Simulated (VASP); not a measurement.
Here is a VASP 6.6.1 calculation.

The input INCAR:

```
ALGO = Normal ; EDIFF = 1E-6
ENCUT = 520 ; GGA = CA
GGA_COMPAT = F ; ISIF = 2
ISMEAR = -1 ; LASPH = T
LCHARG = T ; LELF = T
LREAL = Auto ; LVHAR = T
LWAVE = F ; NBANDS = 83
NELM = 120 ; PREC = Accurate
SIGMA = 0.01
```

The input KPOINTS:

```
Automatic mesh
0
Gamma
  1 1 1
  0.25 0.25 0.25
```

Contents of POSCAR:

```
Si30C
1.0
   -5.4697269700      5.4697269700      5.4697269700
    5.4697269700     -5.4697269700      5.4697269700
    5.4697269700      5.4697269700     -5.4697269700
Si C
30 1
Direct
    0.0050490400     -0.0010303500      0.2486237300
    0.0050219500      0.2469480400      0.0005804100
    0.0014477500      0.5014073200      0.7494298000
    0.0014702900      0.7477745300      0.5030584800
    0.2545563600      0.0008499600      0.0025205400
    0.2594905600      0.2533437100      0.7575150900
    0.2594868600      0.7558689000      0.2550478900
    0.5074867100      0.0038435600      0.7510586500
    0.5191138600      0.2918976400      0.5030574000
    0.5191000900      0.5013991300      0.2935591000
    0.5075548600      0.7494689300      0.0055764200
    0.7551084900      0.0019620500      0.5030807700
    0.7551057900      0.2550390300      0.2566879700
    0.7551051400      0.5014086800      0.0036331600
    0.7286060400      0.7108991900      0.7125515100
    0.0065712300      0.0024525900      0.5030530600
   -0.0078147500      0.2417463400      0.2433710000
    0.0065829200      0.5014110300      0.0041263800
    0.0014524100      0.7517368300      0.7533838900
    0.2662211600      0.0193285100      0.2621170800
    0.2662159000      0.2604460700      0.0209921600
    0.2518839000      0.5014075900      0.7629892700
    0.2518430800      0.7610620700      0.5030368200
    0.5055298400      0.0003609800      0.0020059600
    0.5071887100      0.2602683600      0.7440127500
    0.5071770600      0.7423604300      0.2619514800
    0.7483000900     -0.0165188100      0.7442008900
    0.7511276300      0.2510774000      0.5030494100
    0.7511190600      0.5014058200      0.2527581600
    0.7483276800      0.7425458300     -0.0148523600
    0.5744117400      0.5013921000      0.5030521300
```

Potentials or basis: VASP PAW LDA potentials, release 64 (Si, C).

Command:

```console
$ cat potpaw_LDA.64/Si/POTCAR potpaw_LDA.64/C/POTCAR > POTCAR
$ mpirun -np 1 vasp_std > vasp.out
```

(1) Predict the pressure.

(2) Predict the largest force.

## Answers

(1) -5.2 GPa.

(2) 0.129 eV/Å.

Caveat: the k points lie up to 0.81 Å⁻¹ apart, too coarse for converged energies, forces and pressures.

Cost: the LDA single point behind this (31 atoms in its input) took 1.8 min (wall time) on one MPI rank of Intel Xeon (Emerald Rapids). The host was shared with other jobs, which can slow a run.
